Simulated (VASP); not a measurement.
Input of a VASP 6.6.1 run:

Contents of INCAR:

```
SYSTEM = CaF2
ALGO = Normal
EDIFF = 1E-6
ENCUT = 600
GGA = PS
GGA_COMPAT = .FALSE.
ISIF = 2
ISMEAR = -1
LASPH = .TRUE.
LCHARG = .FALSE.
LREAL = .FALSE.
LWAVE = .FALSE.
NBANDS = 19
NELM = 120
PREC = Accurate
SIGMA = 0.05
```

The input KPOINTS:

```
k-points
0
G
  8 8 8
  0 0 0
```

The input POSCAR:

```
CaF2
1.0
    0.0000000000      2.6752496629      2.6752496629
    2.6752496629      0.0000000000      2.6752496629
    2.6752496629      2.6752496629      0.0000000000
Ca F
1 2
Direct
    0.0000000000      0.0000000000      0.0000000000
    0.7500000000      0.7500000000      0.7500000000
    0.2500000000      0.2500000000      0.2500000000
```

Potentials or basis: VASP PAW PBE potentials, release 64 (Ca_sv, F).

Run with:

```bash
$ cat potpaw_PBE.64/Ca_sv/POTCAR potpaw_PBE.64/F/POTCAR > POTCAR
$ mpirun -np 1 vasp_std > vasp.out
```

Estimate the band gap on the k mesh.

7.46 eV (least direct gap 7.72 eV).

What does it give for the pressure?

4.1 GPa.

Caveat: the cell stands under pressure; the PAW data sets were made with another functional, which shifts forces and pressure a little. A k mesh can miss the band edges.

Time and hardware: the PBEsol single point behind this (3 atoms in its input) needed 42 s of wall time on one MPI rank of Intel Xeon 8259CL. The host was shared with other jobs, which can slow a run.
